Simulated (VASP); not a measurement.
# Zn2SnN (R-3m) in VASP: single point with PBE

Aim: the single point of Zn2SnN with PBE.

Everything below comes from runs of VASP 6.6.1. Logs are shortened: lines on timing, memory, paths and dates and some standing lists are left out, and cuts for length are marked.

### Step 1. The cell of the first run

Symmetry: R-3m, No. 166, trigonal system. Conventional cell: a = 5.430 Å, b = 5.430 Å, c = 8.809 Å, α = 90.00°, β = 90.00°, γ = 120.00°. Zn (site symmetry 3m) has 1 N at 1.83 Å within 2.4 Å. Sn (site symmetry -3m) has 8 Zn at 2.57 to 3.16 Å and 6 N at 3.46 Å within 3.5 Å. N (site symmetry -3m) has 2 Zn at 1.83 Å within 2.4 Å.

The cell was generated, and may not be a known phase.

### Step 2. Single point, PBE

Contents of INCAR:

```
PREC = Accurate ; ENCUT = 600
EDIFF = 1E-6 ; ISMEAR = 0
SIGMA = 0.2 ; LREAL = F
LASPH = T ; NELM = 120
ALGO = Normal ; ISIF = 2
LWAVE = F ; LCHARG = F
GGA = PE ; NBANDS = 30
GGA_COMPAT = F
```

Contents of KPOINTS:

```
regular mesh
0
Gamma
  5 5 5
```

Contents of POSCAR:

```
Zn2SnN
1.0
    2.7148325976      1.5674093328      2.9362646076
   -2.7148325976      1.5674093328      2.9362646076
    0.0000000000     -3.1348186603      2.9362646104
Zn Sn N
2 1 1
Direct
    0.7919952107      0.7919952107      0.7919952107
    0.2080047893      0.2080047893      0.2080047893
    0.5000000000      0.5000000000      0.5000000000
    0.0000000000      0.0000000000      0.0000000000
```

Potentials or basis: VASP PAW PBE potentials, release 64 (Zn, Sn_d, N).

On the command line:

```bash
$ cat potpaw_PBE.64/Zn/POTCAR potpaw_PBE.64/Sn_d/POTCAR potpaw_PBE.64/N/POTCAR > POTCAR
$ mpirun -np 1 vasp_std > vasp.out
```

OUTCAR:

```text
PREC = Accurate
   ENCUT = 600
   EDIFF = 1E-6
   ISMEAR = 0
   LREAL = F
   LASPH = T
   NELM = 120
   ISIF = 2
   GGA = PE

 ion  position               nearest neighbor table
   1  0.792  0.792  0.792-   4 1.83   3 2.57   3 3.16   3 3.16   3 3.16
   2  0.208  0.208  0.208-   4 1.83   3 2.57   3 3.16   3 3.16   3 3.16
   3  0.500  0.500  0.500-   1 2.57   2 2.57   2 3.16   2 3.16   1 3.16   1 3.16   2 3.16   1 3.16

   4  0.000  0.000  0.000-   1 1.83   2 1.83

  LATTYP: Found a trigonal (rhomboedric) cell.
 ALAT       =     4.2951994011
 COS(alpha) =     0.2009950952

  Lattice vectors:

 A1 = (   2.7148325976,   1.5674093328,   2.9362646076)
 A2 = (  -2.7148325976,   1.5674093328,   2.9362646076)
 A3 = (   0.0000000000,  -3.1348186603,   2.9362646104)

Analysis of symmetry for initial positions (statically):
=====================================================================
 Subroutine PRICEL returns:
 Original cell was already a primitive cell.

 Routine SETGRP: Setting up the symmetry group for a
 trigonal (rhombohedral) supercell.

 Subroutine GETGRP returns: Found 12 space group operations
 (whereof 12 operations were pure point group operations)
 out of a pool of 12 trial point group operations.

The static configuration has the point symmetry D_3d.

Analysis of symmetry for dynamics (positions and initial velocities):
=====================================================================
 Subroutine PRICEL returns:
 Original cell was already a primitive cell.

 Routine SETGRP: Setting up the symmetry group for a
 trigonal (rhombohedral) supercell.

 Subroutine GETGRP returns: Found 12 space group operations
 (whereof 12 operations were pure point group operations)
 out of a pool of 12 trial point group operations.

The dynamic configuration has the point symmetry D_3d.

 Subroutine INISYM returns: Found 12 space group operations
 (whereof 12 operations are pure point group operations),
 and found     1 'primitive' translations

----------------------------------------------------------------------------------------

                                     Primitive cell

  volume of cell :      74.9673

  direct lattice vectors                    reciprocal lattice vectors
     2.714832598  1.567409333  2.936264608     0.184173418  0.106332573  0.113522920
    -2.714832598  1.567409333  2.936264608    -0.184173418  0.106332573  0.113522920
     0.000000000 -3.134818660  2.936264610     0.000000000 -0.212665145  0.113522920

  length of vectors
     4.295199401  4.295199401  4.295199401     0.241068284  0.241068284  0.241068284

  position of ions in fractional coordinates (direct lattice)
     0.791995211  0.791995211  0.791995211
     0.208004789  0.208004789  0.208004789
     0.500000000  0.500000000  0.500000000
     0.000000000  0.000000000  0.000000000

  ion indices of the primitive-cell ions
   primitive index   ion index
                 1           1
                 2           2
                 3           3
                 4           4

----------------------------------------------------------------------------------------

 KPOINTS: regular mesh

Automatic generation of k-mesh.
 Grid dimensions read from file:
 generate k-points for:    5    5    5

 Generating k-lattice:

  Cartesian coordinates                     Fractional coordinates (reciprocal lattice)
     0.036834684  0.021266515  0.022704584     0.200000000  0.000000000  0.000000000
    -0.036834684  0.021266515  0.022704584     0.000000000  0.200000000  0.000000000
     0.000000000 -0.042533029  0.022704584    -0.000000000 -0.000000000  0.200000000

  Length of vectors
     0.048213657  0.048213657  0.048213657

  Shift w.r.t. Gamma in fractional coordinates (k-lattice)
     0.000000000  0.000000000  0.000000000

 Subroutine IBZKPT returns following result:
 ===========================================

 Found     19 irreducible k-points:

 Following reciprocal coordinates:
            Coordinates               Weight
  0.000000  0.000000  0.000000      1.000000
  0.200000  0.000000 -0.000000      6.000000
  0.400000  0.000000  0.000000      6.000000
  0.200000  0.200000 -0.000000      6.000000
  0.400000  0.200000  0.000000     12.000000
 -0.400000  0.200000 -0.000000     12.000000
[... 11 lines left out ...]
  0.400000  0.400000  0.400000      2.000000
 -0.400000  0.400000  0.400000      6.000000
   k-points           NKPTS =     19   k-points in BZ     NKDIM =     19   number of bands    NBANDS=     30
   number of dos      NEDOS =    301   number of ions     NIONS =      4
   total plane-waves  NPLWV =  46656
   dimension x,y,z NGX =    36 NGY =   36 NGZ =   36
   dimension x,y,z NGXF=    72 NGYF=   72 NGZF=   72
   ions per type =               2   1   1
   NGX,Y,Z   is equivalent  to a cutoff of  13.93, 13.93, 13.93 a.u.
   NGXF,Y,Z  is equivalent  to a cutoff of  27.87, 27.87, 27.87 a.u.
 SYSTEM =  unknown system
   PREC   = accura    normal or accurate (medium, high low for compatibility)
   ISTART =      0    job   : 0-new  1-cont  2-samecut
   ICHARG =      2    charge: 1-file 2-atom 10-const
   ISPIN  =      1    spin polarized calculation?
   LNONCOLLINEAR =      F non collinear calculations
   LSORBIT =      F    spin-orbit coupling
   LASPH  =      T    aspherical Exc in radial PAW
   ENCUT  =  600.0 eV  44.10 Ry    6.64 a.u.   8.58  8.58  8.58*2*pi/ulx,y,z
   NELM   =    120;   NELMIN=  2; NELMDL= -5     # of ELM steps
   EDIFF  = 0.1E-05   stopping-criterion for ELM
   LREAL  =      F    real-space projection
   EDIFFG = 0.1E-04   stopping-criterion for IOM
   NSW    =      0    number of steps for IOM
   IBRION =     -1    ionic relax: 0-MD 1-quasi-New 2-CG
   NFREE  =      0    steps in history (QN), initial steepest desc. (CG)
   ISIF   =      2    stress and relaxation
   ISYM   =      2    0-nonsym 1-usesym 2-fastsym
   POTIM  = 0.5000    time-step for ionic-motion
   TEBEG  =    0.0;   TEEND  =   0.0 temperature during run
   PSTRESS=    0.0 pullay stress
   NELECT =      43.0000    total number of electrons
   NUPDOWN=      -1.0000    fix difference up-down
   EMIN   =  10.00;   EMAX   =-10.00  energy-range for DOS
   EFERMI =   0.00;   METHOD = LEGACY
   ISMEAR =     0;   SIGMA  =   0.20  broadening in eV -4-tet -1-fermi 0-gaus
   EFERMI_NEDOS =   21; number of points for ismear=-14 and -15
   IALGO  =     38    algorithm
   IMIX   =      4    mixing-type and parameters
     AMIX     =   0.40;   BMIX     =  1.00
     AMIX_MAG =   1.60;   BMIX_MAG =  1.00
  volume/ion in A,a.u.               =      18.74       126.48
  Fermi-wavevector in a.u.,A,eV,Ry     =   1.360213  2.570430 25.173229  1.850180
  Thomas-Fermi vector in A             =   2.486895
   LORBIT       =      0    0 simple, 1 ext, 2 COOP (PROOUT), +10 PAW based schemes
   GGA     = PE    functional components
   LHFCALC =     F    Hartree Fock is set to
   AEXX    =    0.0000 exact exchange contribution
   IVDW    =     0    specifies the selected vdW correction
   LEPSILON=     F    determine dielectric tensor
   LRPA    =     F    only Hartree local field effects (RPA)
 non-spin polarized calculation
 Gauss-broadening in eV      SIGMA  =   0.20
  energy-cutoff  :      600.00
  volume of cell :       74.97
 maximum number of plane-waves:      2519
 NGX is ok and might be reduce to    36

 number of electron      43.0000008 magnetization

 Free energy of the ion-electron system (eV)
  ---------------------------------------------------
  ext. energy  EPLUGINS =         0.00000000
  ---------------------------------------------------
  free energy    TOTEN  =       -11.35488592 eV

  energy without entropy =      -11.31282725  energy(sigma->0) =      -11.33385658

 E-fermi :   3.9357     XC(G=0): -10.3016

 val. band max:        3.8895000470   @ k =  -0.2000   0.4000   0.2000
 cond. band min:       3.9826583458   @ k =  -0.4000   0.2000   0.2000
 fundamental gap:      0.0931582988
 Fermi energy:         3.9356612013

 k-point     1 :       0.0000    0.0000    0.0000
  band No.  band energies     occupation
      1     -17.8056      2.00000
      2     -17.8056      2.00000
      3     -17.7013      2.00000
      4     -17.6792      2.00000
      5     -17.6792      2.00000
      6     -10.1871      2.00000
[... 22 lines left out ...]
     29      12.1230      0.00000
     30      12.1230      0.00000

 k-point     2 :       0.2000    0.0000   -0.0000
  band No.  band energies     occupation
      1     -17.8058      2.00000
      2     -17.8047      2.00000
      3     -17.7020      2.00000
      4     -17.6799      2.00000
      5     -17.6759      2.00000
      6     -10.1208      2.00000
[... 22 lines left out ...]
     29      11.1014      0.00000
     30      12.9273      0.00000

 k-point     3 :       0.4000    0.0000    0.0000
  band No.  band energies     occupation
      1     -17.8062      2.00000
      2     -17.8033      2.00000
      3     -17.7032      2.00000
      4     -17.6810      2.00000
      5     -17.6703      2.00000
      6     -10.0086      2.00000
[... 22 lines left out ...]
     29      12.1004      0.00000
     30      13.5720      0.00000

 k-point     4 :       0.2000    0.2000   -0.0000
  band No.  band energies     occupation
      1     -17.8060      2.00000
      2     -17.8040      2.00000
      3     -17.7030      2.00000
      4     -17.6786      2.00000
      5     -17.6744      2.00000
      6     -10.0710      2.00000
[... 22 lines left out ...]
     29      11.5320      0.00000
     30      13.7967      0.00000

 k-point     5 :       0.4000    0.2000    0.0000
  band No.  band energies     occupation
      1     -17.8064      2.00000
      2     -17.8028      2.00000
      3     -17.7042      2.00000
      4     -17.6791      2.00000
      5     -17.6695      2.00000
      6      -9.9727      2.00000
[... 22 lines left out ...]
     29      11.4751      0.00000
     30      13.5172      0.00000
[... 361 lines left out ...]
     29      12.6743      0.00000
     30      13.2926      0.00000

 k-point    17 :      -0.4000   -0.4000    0.2000
  band No.  band energies     occupation
      1     -17.8061      2.00000
      2     -17.8022      2.00000
      3     -17.7066      2.00000
      4     -17.6741      2.00000
      5     -17.6669      2.00000
      6      -9.8753      2.00000
[... 22 lines left out ...]
     29      12.9758      0.00000
     30      13.6070      0.00000

 k-point    18 :       0.4000    0.4000    0.4000
  band No.  band energies     occupation
      1     -17.8040      2.00000
      2     -17.8040      2.00000
      3     -17.7089      2.00000
      4     -17.6677      2.00000
      5     -17.6677      2.00000
      6      -9.8458      2.00000
[... 22 lines left out ...]
     29      13.6037      0.00000
     30      15.1108      0.00000

 k-point    19 :      -0.4000    0.4000    0.4000
  band No.  band energies     occupation
      1     -17.8042      2.00000
      2     -17.8037      2.00000
      3     -17.7086      2.00000
      4     -17.6679      2.00000
      5     -17.6677      2.00000
      6      -9.8392      2.00000
[... 22 lines left out ...]
     29      14.0149      0.00000
     30      15.0697      0.00000

------------------------ aborting loop because EDIFF is reached ----------------------------------------

  FORCE on cell =-STRESS in cart. coord.  units (eV):
  Direction    XX          YY          ZZ          XY          YZ          ZX
  --------------------------------------------------------------------------------------
  -------------------------------------------------------------------------------------
  Total       -0.0603560     -0.0603560      0.4704150      0.0000000      0.0000000      0.0000000
  in kB       -1.2899088     -1.2899088     10.0535589      0.0000000      0.0000000      0.0000000
  external PRESSURE =       2.4912471 kB  Pullay stress =       0.0000000 kB

 VOLUME and BASIS-vectors are now :
 -----------------------------------------------------------------------------
  energy-cutoff  :      600.00
  volume of cell :       74.97
      direct lattice vectors                 reciprocal lattice vectors
     2.714832598  1.567409333  2.936264608     0.184173418  0.106332573  0.113522920
    -2.714832598  1.567409333  2.936264608    -0.184173418  0.106332573  0.113522920
     0.000000000 -3.134818660  2.936264610     0.000000000 -0.212665145  0.113522920

 POSITION                                       TOTAL-FORCE (eV/Angst)
 -----------------------------------------------------------------------------------
      0.00000      0.00000      6.97652         0.000000     -0.000000     -0.120358
      0.00000      0.00000      1.83227         0.000000      0.000000      0.120358
      0.00000      0.00000      4.40440         0.000000      0.000000      0.000000
      0.00000      0.00000      0.00000         0.000000     -0.000000      0.000000
 -----------------------------------------------------------------------------------
    total drift:                                0.000000     -0.000000      0.000000

  FREE ENERGIE OF THE ION-ELECTRON SYSTEM (eV)
  ---------------------------------------------------
  free  energy   TOTEN  =       -11.3548859215 eV

  energy  without entropy=      -11.3128272482  energy(sigma->0) =      -11.33385658
```

It took 53 s on 1 thread of Intel Xeon 8481C, shared host; peak memory 0.23 GiB.

Results:

```yaml
Free_energy: -11.3549 eV
Pressure: 0.2 GPa
Largest_force: 0.120 eV/Å
Band_gap_on_the_k_mesh: zero (an odd number of electrons rules out a gap without spin polarisation)
```

Forces on the atoms (eV/Å):
```
Zn   0.000  0.000 -0.120
Zn   0.000  0.000  0.120
Sn   0.000  0.000  0.000
N    0.000  0.000  0.000
```

Caveat: spin-orbit coupling is left out, which moves the levels of the heavy elements.

The gap in the log of VASP goes by the Fermi energy; the results here count the filled bands.